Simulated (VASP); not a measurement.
Wanted: the native input for a VASP 6.6.1 run.

| Property | Result |
| --- | --- |
| Task | relaxation of cell and atoms |
| Functional | PBE |
| Potentials or basis | VASP PAW PBE potentials, release 64 (Zr_sv, Bi_d, N) |
| Cutoff | 600 eV |
| k mesh | 8 × 8 × 8 |
| Occupations | gaussian, width 0.1 eV |
| Spin | no spin polarisation |
| Dipole correction | no |
| Further INCAR settings | ALGO = Normal; EDIFF = 1e-06; IBRION = 2; EDIFFG = -0.01; NSW = 100; ISIF = 3 |

The structure of Zr2BiN2 lies in POSCAR:

```
Zr2BiN2
1.0
    4.4039022782      0.0000000000      0.0000000000
    0.0000000000      4.4039022782      0.0000000000
    0.0000000000      0.0000000000      4.5274626539
Zr Bi N
2 1 2
Direct
    0.5000000000      0.0000000000      0.5000000000
    0.0000000000      0.5000000000      0.5000000000
    0.0000000000      0.0000000000      0.0000000000
    0.5000000000      0.5000000000      0.6569760399
    0.5000000000      0.5000000000      0.3430239601
```

The cell was generated, and may not be a known phase.

One way to write it, as run:

INCAR

```
PREC = Accurate
ENCUT = 600
EDIFF = 1E-6
ISMEAR = 0
SIGMA = 0.1
LREAL = F
LASPH = T
NELM = 100
ALGO = Normal
ISIF = 3
LWAVE = F
LCHARG = F
GGA = PE
IBRION = 2
NSW = 100
EDIFFG = -0.01
```

KPOINTS

```
regular mesh
0
Gamma
  8 8 8
```

Potentials or basis: VASP PAW PBE potentials, release 64 (Zr_sv, Bi_d, N).

Command:

```bash
$ cat potpaw_PBE.64/Zr_sv/POTCAR potpaw_PBE.64/Bi_d/POTCAR potpaw_PBE.64/N/POTCAR > POTCAR
$ mpirun -np 1 vasp_std > vasp.out
```

It gave:

| Property | Result |
| --- | --- |
| Relaxed volume | 17.61 Å³/atom |
| Relaxed cell | a = 4.399 Å, b = 4.399 Å, c = 4.549 Å, α = 90.00°, β = 90.00°, γ = 90.00° |
| Space group after relaxing (to 0.1 Å) | P4/mmm (No. 123) |
| Energy gained by relaxing | 0.5 meV/atom |
| Ionic steps | 8 |
| Pressure after relaxing | 0.0 GPa |
| Band gap on the k mesh | zero (an odd number of electrons rules out a gap without spin polarisation) |

Caveat: spin-orbit coupling is left out, which moves the levels of the heavy elements.

Wall time 29 min on 1 thread of AMD EPYC 7571, on a shared host, peak memory 0.35 GiB.
